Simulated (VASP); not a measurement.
# HfSi3O8 (P1) in VASP: notebook

Runs on HfSi3O8. Level: PBE. Tasks: single point.

All numbers are computed with VASP 6.6.1; they aren't measurements. Logs are shortened: lines on timing, memory, paths and dates and some standing lists are left out, and cuts for length are marked.

**1. The cell of the first run**

The typed cell holds 12 atoms: a = 5.297 Å, b = 5.295 Å, c = 9.090 Å, α = 89.60°, β = 91.32°, γ = 119.64°.

**2. Single point, PBE**

INCAR reads:

```
PREC = Accurate
ENCUT = 520
EDIFF = 1E-7
ISMEAR = 0
SIGMA = 0.1
LREAL = False
LASPH = True
NELM = 80
ALGO = Normal
ISIF = 2
LWAVE = False
LCHARG = False
GGA = PE
NBANDS = 47
```

KPOINTS reads:

```
Automatic mesh
0
Gamma
  4 4 2
```

POSCAR reads:

```
HfSi3O8
1.0
    5.2972924928      0.0051769465     -0.0203292352
   -2.6233775148      4.5994320687      0.0335118457
   -0.1743404955     -0.0934076710      9.0879226357
Hf Si O
1 3 8
Direct
    0.3158718181      0.6582122468      0.9377990944
    0.6851911005      0.3448716754      0.4326736348
    0.6438116580      0.3195147546      0.0807380224
    0.3566832737      0.6790905024      0.5468017303
    0.6102138244      0.0051006496      0.0395909359
    0.5270102381      0.4994646570      0.5151691396
    0.0320375323      0.5125117381      0.4714681238
    0.9433234164      0.5767598196      0.0122711924
    0.3309976270      0.6966600131      0.7237856072
    0.6397426017      0.3620658622      0.2568502163
    0.5412092181      0.0061941173      0.4810835903
    0.3739076917      0.3395549641      1.0017697127
```

Potentials or basis: VASP PAW PBE potentials, release 64 (Hf_pv, Si, O).

On the command line:

```bash
$ cat potpaw_PBE.64/Hf_pv/POTCAR potpaw_PBE.64/Si/POTCAR potpaw_PBE.64/O/POTCAR > POTCAR
$ mpirun -np 1 vasp_std > vasp.out
```

OUTCAR:

```text
PREC = Accurate
   ENCUT = 520
   EDIFF = 1E-7
   ISMEAR = 0
   LREAL = False
   LASPH = True
   NELM = 80
   ISIF = 2
   GGA = PE

 ion  position               nearest neighbor table
   1  0.316  0.658  0.938-   8 1.94  12 1.94   5 1.95   9 1.95   3 3.30   3 3.30   3 3.38
   2  0.685  0.345  0.433-  10 1.62  11 1.63   7 1.63   6 1.63
   3  0.644  0.320  0.081-  10 1.62   5 1.63   8 1.63  12 1.63   1 3.30   1 3.30   1 3.38
   4  0.357  0.679  0.547-   9 1.62  11 1.63   7 1.63   6 1.63
   5  0.610  0.005  0.040-   3 1.63   1 1.95
   6  0.527  0.499  0.515-   2 1.63   4 1.63
   7  0.032  0.513  0.471-   2 1.63   4 1.63
   8  0.943  0.577  0.012-   3 1.63   1 1.94
   9  0.331  0.697  0.724-   4 1.62   1 1.95
  10  0.640  0.362  0.257-   2 1.62   3 1.62
  11  0.541  0.006  0.481-   2 1.63   4 1.63
  12  0.374  0.340  0.002-   3 1.63   1 1.94

  LATTYP: Found a triclinic cell.
 ALAT       =     5.2973340307
 B/A-ratio  =     2.4699159554
 C/A-ratio  =     0.9995769174
 COS(alpha) =     0.0006007479
 COS(beta)  =     0.4946071266
 COS(gamma) =     0.6255734352

  Lattice vectors:

 A1 = (  -5.2972924928,  -0.0051769465,   0.0203292352)
 A2 = (  -8.1455479663,  -4.7031936327,   9.0950692604)
 A3 = (  -2.6233775148,   4.5994320687,   0.0335118457)

Analysis of symmetry for initial positions (statically):
=====================================================================
 Subroutine PRICEL returns:
 Original cell was already a primitive cell.

 Routine SETGRP: Setting up the symmetry group for a
 triclinic supercell.

 Subroutine GETGRP returns: Found  1 space group operations
 (whereof  1 operations were pure point group operations)
 out of a pool of  2 trial point group operations.

The static configuration has the point symmetry C_1 .

Analysis of symmetry for dynamics (positions and initial velocities):
=====================================================================
 Subroutine PRICEL returns:
 Original cell was already a primitive cell.

 Routine SETGRP: Setting up the symmetry group for a
 triclinic supercell.

 Subroutine GETGRP returns: Found  1 space group operations
 (whereof  1 operations were pure point group operations)
 out of a pool of  2 trial point group operations.

The dynamic configuration has the point symmetry C_1 .

 Subroutine INISYM returns: Found  1 space group operations
 (whereof  1 operations are pure point group operations),
 and found     1 'primitive' translations

----------------------------------------------------------------------------------------

                                     Primitive cell

  volume of cell :     221.5417

  direct lattice vectors                    reciprocal lattice vectors
     5.297292493  0.005176946 -0.020329235     0.188688673  0.107587905  0.004725570
    -2.623377515  4.599432069  0.033511846    -0.000203794  0.217285666  0.002229400
    -0.174340495 -0.093407671  9.087922636     0.000422839 -0.000560575  0.110038498

  length of vectors
     5.297334031  5.295092821  9.090074666     0.217257689  0.217297199  0.110040738

  position of ions in fractional coordinates (direct lattice)
     0.315871818  0.658212247  0.937799094
     0.685191100  0.344871675  0.432673635
     0.643811658  0.319514755  0.080738022
     0.356683274  0.679090502  0.546801730
     0.610213824  0.005100650  0.039590936
     0.527010238  0.499464657  0.515169140
     0.032037532  0.512511738  0.471468124
     0.943323416  0.576759820  0.012271192
     0.330997627  0.696660013  0.723785607
     0.639742602  0.362065862  0.256850216
     0.541209218  0.006194117  0.481083590
     0.373907692  0.339554964  0.001769713

  ion indices of the primitive-cell ions
   primitive index   ion index
                 1           1
                 2           2
                 3           3
                 4           4
                 5           5
                 6           6
                 7           7
                 8           8
                 9           9
                10          10
                11          11
                12          12

----------------------------------------------------------------------------------------

 KPOINTS: Automatic mesh

Automatic generation of k-mesh.
 Grid dimensions read from file:
 generate k-points for:    4    4    2

 Generating k-lattice:

  Cartesian coordinates                     Fractional coordinates (reciprocal lattice)
     0.047172168  0.026896976  0.001181392     0.250000000  0.000000000 -0.000000000
    -0.000050948  0.054321417  0.000557350    -0.000000000  0.250000000  0.000000000
     0.000211419 -0.000280288  0.055019249     0.000000000  0.000000000  0.500000000

  Length of vectors
     0.054314422  0.054324300  0.055020369

  Shift w.r.t. Gamma in fractional coordinates (k-lattice)
     0.000000000  0.000000000  0.000000000

 Subroutine IBZKPT returns following result:
 ===========================================

 Found     20 irreducible k-points:

 Following reciprocal coordinates:
            Coordinates               Weight
  0.000000  0.000000  0.000000      1.000000
  0.250000 -0.000000 -0.000000      2.000000
  0.500000 -0.000000 -0.000000      1.000000
 -0.000000  0.250000 -0.000000      2.000000
  0.250000  0.250000 -0.000000      2.000000
  0.500000  0.250000 -0.000000      2.000000
[... 12 lines left out ...]
  0.250000  0.500000  0.500000      2.000000
  0.500000  0.500000  0.500000      1.000000
   k-points           NKPTS =     20   k-points in BZ     NKDIM =     20   number of bands    NBANDS=     47
   number of dos      NEDOS =    301   number of ions     NIONS =     12
   total plane-waves  NPLWV = 112000
   dimension x,y,z NGX =    40 NGY =   40 NGZ =   70
   dimension x,y,z NGXF=    80 NGYF=   80 NGZF=  140
   ions per type =               1   3   8
   NGX,Y,Z   is equivalent  to a cutoff of  12.55, 12.56, 12.80 a.u.
   NGXF,Y,Z  is equivalent  to a cutoff of  25.11, 25.12, 25.60 a.u.
 SYSTEM =  unknown system
   PREC   = accura    normal or accurate (medium, high low for compatibility)
   ISTART =      0    job   : 0-new  1-cont  2-samecut
   ICHARG =      2    charge: 1-file 2-atom 10-const
   ISPIN  =      1    spin polarized calculation?
   LNONCOLLINEAR =      F non collinear calculations
   LSORBIT =      F    spin-orbit coupling
   LASPH  =      T    aspherical Exc in radial PAW
   ENCUT  =  520.0 eV  38.22 Ry    6.18 a.u.   9.85  9.85 16.90*2*pi/ulx,y,z
   NELM   =     80;   NELMIN=  2; NELMDL= -5     # of ELM steps
   EDIFF  = 0.1E-06   stopping-criterion for ELM
   LREAL  =      F    real-space projection
   EDIFFG = 0.1E-05   stopping-criterion for IOM
   NSW    =      0    number of steps for IOM
   IBRION =     -1    ionic relax: 0-MD 1-quasi-New 2-CG
   NFREE  =      0    steps in history (QN), initial steepest desc. (CG)
   ISIF   =      2    stress and relaxation
   ISYM   =      2    0-nonsym 1-usesym 2-fastsym
   POTIM  = 0.5000    time-step for ionic-motion
   TEBEG  =    0.0;   TEEND  =   0.0 temperature during run
   PSTRESS=    0.0 pullay stress
   NELECT =      70.0000    total number of electrons
   NUPDOWN=      -1.0000    fix difference up-down
   EMIN   =  10.00;   EMAX   =-10.00  energy-range for DOS
   EFERMI =   0.00;   METHOD = LEGACY
   ISMEAR =     0;   SIGMA  =   0.10  broadening in eV -4-tet -1-fermi 0-gaus
   EFERMI_NEDOS =   21; number of points for ismear=-14 and -15
   IALGO  =     38    algorithm
   IMIX   =      4    mixing-type and parameters
     AMIX     =   0.40;   BMIX     =  1.00
     AMIX_MAG =   1.60;   BMIX_MAG =  1.00
  volume/ion in A,a.u.               =      18.46       124.59
  Fermi-wavevector in a.u.,A,eV,Ry     =   1.115036  2.107113 16.916204  1.243306
  Thomas-Fermi vector in A             =   2.251637
   LORBIT       =      0    0 simple, 1 ext, 2 COOP (PROOUT), +10 PAW based schemes
   GGA     = PE    functional components
   LHFCALC =     F    Hartree Fock is set to
   AEXX    =    0.0000 exact exchange contribution
   IVDW    =     0    specifies the selected vdW correction
   LEPSILON=     F    determine dielectric tensor
   LRPA    =     F    only Hartree local field effects (RPA)
 non-spin polarized calculation
 Gauss-broadening in eV      SIGMA  =   0.10
  energy-cutoff  :      520.00
  volume of cell :      221.54
 maximum number of plane-waves:      5986
   NGX = 19   NGY = 19   NGZ = 33

 number of electron      70.0000000 magnetization

 Free energy of the ion-electron system (eV)
  ---------------------------------------------------
  ext. energy  EPLUGINS =         0.00000000
  ---------------------------------------------------
  free energy    TOTEN  =      -100.84967950 eV

  energy without entropy =     -100.84967950  energy(sigma->0) =     -100.84967950

 E-fermi :  -0.7835     XC(G=0):  -7.4884

 val. band max:       -1.3011116620   @ k =   0.0000   0.0000   0.5000
 cond. band min:       3.7226817062   @ k =   0.0000   0.0000   0.0000
 fundamental gap:      5.0237933682
 Fermi energy:        -0.7835108632

 k-point     1 :       0.0000    0.0000    0.0000
  band No.  band energies     occupation
      1     -30.1559      2.00000
      2     -30.1426      2.00000
      3     -30.1001      2.00000
      4     -20.3092      2.00000
      5     -19.3913      2.00000
      6     -18.5851      2.00000
[... 39 lines left out ...]
     46       8.2057      0.00000
     47       8.3232      0.00000

 k-point     2 :       0.2500   -0.0000   -0.0000
  band No.  band energies     occupation
      1     -30.1579      2.00000
      2     -30.1438      2.00000
      3     -30.0997      2.00000
      4     -20.1680      2.00000
      5     -19.3715      2.00000
      6     -18.8916      2.00000
[... 39 lines left out ...]
     46       8.3910      0.00000
     47       8.6153      0.00000

 k-point     3 :       0.5000   -0.0000   -0.0000
  band No.  band energies     occupation
      1     -30.1600      2.00000
      2     -30.1448      2.00000
      3     -30.0993      2.00000
      4     -19.9406      2.00000
      5     -19.4636      2.00000
      6     -19.0731      2.00000
[... 39 lines left out ...]
     46       8.3030      0.00000
     47       8.5687      0.00000

 k-point     4 :      -0.0000    0.2500   -0.0000
  band No.  band energies     occupation
      1     -30.1567      2.00000
      2     -30.1452      2.00000
      3     -30.0996      2.00000
      4     -20.1663      2.00000
      5     -19.3695      2.00000
      6     -18.8879      2.00000
[... 739 lines left out ...]
     46       8.7448      0.00000
     47       8.8682      0.00000

 k-point    19 :       0.2500    0.5000    0.5000
  band No.  band energies     occupation
      1     -30.1595      2.00000
      2     -30.1460      2.00000
      3     -30.0994      2.00000
      4     -19.9303      2.00000
      5     -19.4824      2.00000
      6     -19.0500      2.00000
[... 39 lines left out ...]
     46       8.0674      0.00000
     47       8.7483      0.00000

 k-point    20 :       0.5000    0.5000    0.5000
  band No.  band energies     occupation
      1     -30.1611      2.00000
      2     -30.1445      2.00000
      3     -30.0995      2.00000
      4     -19.9301      2.00000
      5     -19.4861      2.00000
      6     -19.0465      2.00000
[... 39 lines left out ...]
     46       8.5840      0.00000
     47       8.8411      0.00000

------------------------ aborting loop because EDIFF is reached ----------------------------------------

  FORCE on cell =-STRESS in cart. coord.  units (eV):
  Direction    XX          YY          ZZ          XY          YZ          ZX
  --------------------------------------------------------------------------------------
  -------------------------------------------------------------------------------------
  Total       -0.3493493     -0.3702566     -0.2108406      0.0909565     -0.1007924      0.1223541
  in kB       -2.5264748     -2.6776751     -1.5247878      0.6577925     -0.7289247      0.8848580
  external PRESSURE =      -2.2429793 kB  Pullay stress =       0.0000000 kB

 VOLUME and BASIS-vectors are now :
 -----------------------------------------------------------------------------
  energy-cutoff  :      520.00
  volume of cell :      221.54
      direct lattice vectors                 reciprocal lattice vectors
     5.297292493  0.005176946 -0.020329235     0.188688673  0.107587905  0.004725570
    -2.623377515  4.599432069  0.033511846    -0.000203794  0.217285666  0.002229400
    -0.174340495 -0.093407671  9.087922636     0.000422839 -0.000560575  0.110038498

 POSITION                                       TOTAL-FORCE (eV/Angst)
 -----------------------------------------------------------------------------------
     -0.21697      2.94144      8.53828        -0.003717      0.010991     -0.010457
      2.64950      1.54935      3.92973         0.002226      0.005168      0.014119
      2.55817      1.46538      0.73136         0.004041      0.005744      0.029973
      0.01262      3.07420      4.98480         0.005374     -0.014889     -0.016752
      3.21220      0.02292      0.34757        -0.041676     -0.153128     -0.075277
      1.39163      2.25186      4.68784         0.000401      0.004627     -0.006792
     -1.25700      2.31339      4.30119         0.007799      0.004518      0.001991
      3.48186      2.65650      0.11167         0.153664      0.038863     -0.064707
     -0.20040      3.13835      6.59433        -0.006749     -0.014273      0.208910
      2.39429      1.64462      2.33336         0.005050     -0.006835     -0.026708
      2.76682     -0.01365      4.36126        -0.006211     -0.000266      0.004032
      1.08961      1.56353      0.01986        -0.120201      0.119481     -0.058333
 -----------------------------------------------------------------------------------
    total drift:                                0.000297      0.000042     -0.000106

  FREE ENERGIE OF THE ION-ELECTRON SYSTEM (eV)
  ---------------------------------------------------
  free  energy   TOTEN  =      -100.8496794995 eV

  energy  without entropy=     -100.8496794995  energy(sigma->0) =     -100.84967950
```

Wall time 6.5 min (1 thread of Intel Xeon Platinum 8259CL at 2.50GHz (Skylake/Cascade Lake), shared host); peak memory 0.42 GiB.

What came out:

| Quantity | Value |
| --- | --- |
| Free energy | -100.8497 eV |
| Pressure | -0.2 GPa |
| Largest force | 0.210 eV/Å |
| Band gap on the k mesh | 5.02 eV |

Forces on the atoms (eV/Å):
```
Hf  -0.004  0.011 -0.010
Si   0.002  0.005  0.014
Si   0.004  0.006  0.030
Si   0.005 -0.015 -0.017
O   -0.042 -0.153 -0.075
O    0.000  0.005 -0.007
O    0.008  0.005  0.002
O    0.154  0.039 -0.065
O   -0.007 -0.014  0.209
O    0.005 -0.007 -0.027
O   -0.006  0.000  0.004
O   -0.120  0.119 -0.058
```

Levels at points of the mesh, in eV from the valence-band top:
```tsv
k point	band 32	band 33	band 34	band 35	band 36	band 37	band 38	band 39
(0.00, 0.00, 0.00)	-0.56	-0.14	-0.08	0.00	5.02	6.48	6.58	6.85
(0.50, 0.00, 0.00)	-0.79	-0.57	-0.46	-0.17	6.33	6.44	6.82	6.92
(0.00, 0.50, 0.00)	-0.74	-0.57	-0.51	-0.09	6.20	6.54	6.85	7.02
(0.50, 0.50, 0.00)	-0.72	-0.56	-0.46	-0.04	6.21	6.43	6.83	7.13
(0.00, 0.00, 0.50)	-0.48	-0.32	-0.24	0.00	5.52	5.96	6.51	6.59
(0.50, 0.00, 0.50)	-0.71	-0.60	-0.45	-0.29	6.34	6.38	6.85	6.95
(0.00, 0.50, 0.50)	-0.73	-0.55	-0.35	-0.32	6.20	6.49	6.91	7.07
(0.50, 0.50, 0.50)	-0.69	-0.57	-0.37	-0.20	6.22	6.39	6.90	7.12
```

Caveat: spin-orbit coupling is left out, which moves the levels of the heavy elements. A k mesh can miss the band edges.

**3. Single point, PBE**

This run uses another cell than the first one, of 18.51 Å³/atom.

INCAR reads:

```
SYSTEM = HfSi3O8
ALGO = Normal ; EDIFF = 1E-7
ENCUT = 520 ; GGA = PE
ISIF = 2 ; ISMEAR = 0
LASPH = .TRUE. ; LCHARG = .FALSE.
LREAL = .FALSE. ; LWAVE = .FALSE.
NBANDS = 47 ; NELM = 60
PREC = Accurate ; SIGMA = 0.1
```

KPOINTS reads:

```
k-points
0
G
  4 4 2
  0 0 0
```

POSCAR reads:

```
HfSi3O8
1.0
    5.2955039000      0.0000000000      0.0000000000
   -2.6269784000      4.6067575000      0.0000000000
   -0.1406790000     -0.1379891000      9.1036683000
Hf Si O
1 3 8
Direct
    0.3212830000      0.6575700000      0.9375090000
    0.6794290000      0.3441630000      0.4325790000
    0.6508550000      0.3195280000      0.0807730000
    0.3492880000      0.6797050000      0.5468550000
    0.6229510000      0.0097750000      0.0329720000
    0.5299660000      0.5116300000      0.5120500000
    0.0280950000      0.5105000000      0.4676250000
    0.9577980000      0.5819900000      0.0228480000
    0.3152290000      0.6860050000      0.7236960000
    0.6261160000      0.3435330000      0.2568660000
    0.5307900000      0.0111120000      0.4882500000
    0.3882000000      0.3444900000      0.9979780000
```

Potentials or basis: VASP PAW PBE potentials, release 64 (Hf_pv, Si, O).

On the command line:

```bash
$ cat potpaw_PBE.64/Hf_pv/POTCAR potpaw_PBE.64/Si/POTCAR potpaw_PBE.64/O/POTCAR > POTCAR
$ mpirun -np 1 vasp_std > vasp.out
```

It took 6.8 min on 1 thread of Intel Xeon Platinum 8259CL at 2.50GHz (Skylake/Cascade Lake), shared host; peak memory 0.42 GiB.

Results (log left out):

* Free energy: -100.8506 eV
* Pressure: -0.2 GPa
* Largest force: 0.199 eV/Å
* Band gap on the k mesh: 5.01 eV

Forces on the atoms (eV/Å):
```
Hf  -0.005 -0.002  0.006
Si  -0.001 -0.003  0.003
Si  -0.011  0.004  0.034
Si   0.009  0.005 -0.029
O   -0.036 -0.159 -0.077
O   -0.007 -0.002 -0.002
O    0.000  0.001  0.008
O    0.161  0.052 -0.073
O    0.001 -0.014  0.199
O    0.009  0.003 -0.006
O    0.002 -0.002 -0.001
O   -0.123  0.118 -0.062
```

Levels at points of the mesh, in eV from the valence-band top:
| k point | band 32 | band 33 | band 34 | band 35 | band 36 | band 37 | band 38 | band 39 |
| --- | --- | --- | --- | --- | --- | --- | --- | --- |
| (0.00, 0.00, 0.00) | -0.57 | -0.16 | -0.08 | 0.00 | 5.01 | 6.48 | 6.56 | 6.83 |
| (0.50, 0.00, 0.00) | -0.79 | -0.58 | -0.49 | -0.12 | 6.30 | 6.45 | 6.83 | 6.87 |
| (0.00, 0.50, 0.00) | -0.74 | -0.55 | -0.54 | -0.10 | 6.18 | 6.50 | 6.84 | 7.04 |
| (0.50, 0.50, 0.00) | -0.75 | -0.56 | -0.48 | -0.07 | 6.25 | 6.43 | 6.80 | 7.06 |
| (0.00, 0.00, 0.50) | -0.49 | -0.32 | -0.23 | 0.00 | 5.50 | 5.95 | 6.51 | 6.56 |
| (0.50, 0.00, 0.50) | -0.72 | -0.62 | -0.45 | -0.26 | 6.32 | 6.39 | 6.86 | 6.91 |
| (0.00, 0.50, 0.50) | -0.74 | -0.57 | -0.35 | -0.33 | 6.17 | 6.45 | 6.92 | 7.06 |
| (0.50, 0.50, 0.50) | -0.69 | -0.61 | -0.39 | -0.23 | 6.25 | 6.39 | 6.86 | 7.06 |

Caveat: spin-orbit coupling is left out, which moves the levels of the heavy elements.

(Part 1 of 2 ends here.)
